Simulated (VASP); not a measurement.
A run of VASP 6.6.1 is set up as follows.

Contents of POSCAR:

```
BP
1.0
    0.0000000000      2.1729089052      2.1729089052
    2.1729089052      0.0000000000      2.1729089052
    2.1729089052      2.1729089052      0.0000000000
B P
1 1
Direct
    0.0000000000      0.0000000000      0.0000000000
    0.2500000000      0.2500000000      0.2500000000
```

INCAR.step1

```
SYSTEM = BP
PREC     = Accurate       ! precision mode
ENCUT    = 550            ! plane-wave cutoff, eV
ISMEAR   = 0              ! smearing method
SIGMA    = 0.01           ! smearing width, eV
LREAL    = .FALSE.        ! projectors in reciprocal space
LASPH    = .TRUE.         ! aspherical terms in the spheres
NELM     = 120            ! most SCF steps
NBANDS   = 11             ! bands
GGA      = PE             ! functional
ALGO     = Normal         ! electronic algorithm
EDIFF    = 1E-5           ! SCF threshold, eV
LWAVE    = .TRUE.         ! write WAVECAR
LCHARG   = .FALSE.        ! write CHGCAR
GGA_COMPAT= .FALSE.
```

The input INCAR.step2:

```
SYSTEM = BP
PREC     = Accurate       ! precision mode
ENCUT    = 550            ! plane-wave cutoff, eV
EDIFF    = 1E-6           ! SCF threshold, eV
ISMEAR   = 0              ! smearing method
SIGMA    = 0.01           ! smearing width, eV
LREAL    = .FALSE.        ! projectors in reciprocal space
LASPH    = .TRUE.         ! aspherical terms in the spheres
NELM     = 120            ! most SCF steps
ALGO     = Normal         ! electronic algorithm
ISIF     = 2              ! what is computed and relaxed
LWAVE    = .FALSE.        ! write WAVECAR
LCHARG   = .TRUE.         ! write CHGCAR
METAGGA  = R2SCAN         ! meta-GGA
LMIXTAU  = .TRUE.       
LELF     = .TRUE.         ! ELF
LVHAR    = .TRUE.       
NBANDS   = 11             ! bands
ISTART   = 1            
GGA_COMPAT= .FALSE.
```

Contents of KPOINTS:

```
Automatic mesh
0
G
  10 10 10
  0 0 0
```

Potentials or basis: VASP PAW PBE potentials, release 64 (B, P).

Command:

```console
$ cat potpaw_PBE.64/B/POTCAR potpaw_PBE.64/P/POTCAR > POTCAR
$ cp INCAR.step1 INCAR
$ mpirun -np 1 vasp_std > vasp.out
$ cp INCAR.step2 INCAR
$ mpirun -np 1 vasp_std > vasp.out
```

**Question.** Predict the pressure.

**Answer.** 27.0 GPa.

**Question.** Predict the band gap on the k mesh.

**Answer.** 1.27 eV (least direct gap 3.88 eV).

Caveat: the cell stands under pressure; the PAW data sets were made with another functional, which shifts forces and pressure a little. A k mesh can miss the band edges.

Run time: the r2SCAN single point behind this (2 atoms in its input) took 24 s of wall time on one MPI rank of Intel Xeon 8481C. The host was shared, so the time is rough.
